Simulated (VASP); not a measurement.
Set up this calculation in VASP 6.6.1, as the native input.

| Property | Result |
| --- | --- |
| Task | single point |
| Functional | LDA |
| Potentials or basis | VASP PAW LDA potentials, release 64 (Ga_d, As) |
| Cutoff | 500 eV |
| k mesh | 12 × 12 × 12 |
| Occupations | gaussian, width 0.01 eV |
| Spin | no spin polarisation |
| Dipole correction | no |
| Further INCAR settings | ALGO = Normal; EDIFF = 1e-06; NBANDS = 16 |

The structure of GaAs lies in POSCAR:

```
GaAs
1.0
    0.0000000000      2.5896326162      2.5896326162
    2.5896326162      0.0000000000      2.5896326162
    2.5896326162      2.5896326162      0.0000000000
Ga As
1 1
Direct
    0.0000000000      0.0000000000      0.0000000000
    0.7500000000      0.7500000000      0.7500000000
```

The input as run:

INCAR

```
PREC = Accurate
ENCUT = 500
EDIFF = 1E-6
ISMEAR = 0
SIGMA = 0.01
LREAL = F
LASPH = T
NELM = 120
ALGO = Normal
ISIF = 2
LWAVE = F
LCHARG = F
GGA = CA
NBANDS = 16
GGA_COMPAT = F
```

KPOINTS

```
regular mesh
0
Gamma
  12 12 12
```

Potentials or basis: VASP PAW LDA potentials, release 64 (Ga_d, As).

Run with:

```sh
$ cat potpaw_LDA.64/Ga_d/POTCAR potpaw_LDA.64/As/POTCAR > POTCAR
$ mpirun -np 1 vasp_std > vasp.out
```

It gave:

The pressure is 30.9 GPa and the band gap on the k mesh is 0.74 eV (least direct gap 2.46 eV).

Caveat: the cell stands under pressure; semilocal functionals underestimate gaps, and a narrow one can read as zero.

It took 28 s on 1 thread of Intel Xeon 8481C (shared host), peak memory 0.17 GiB.
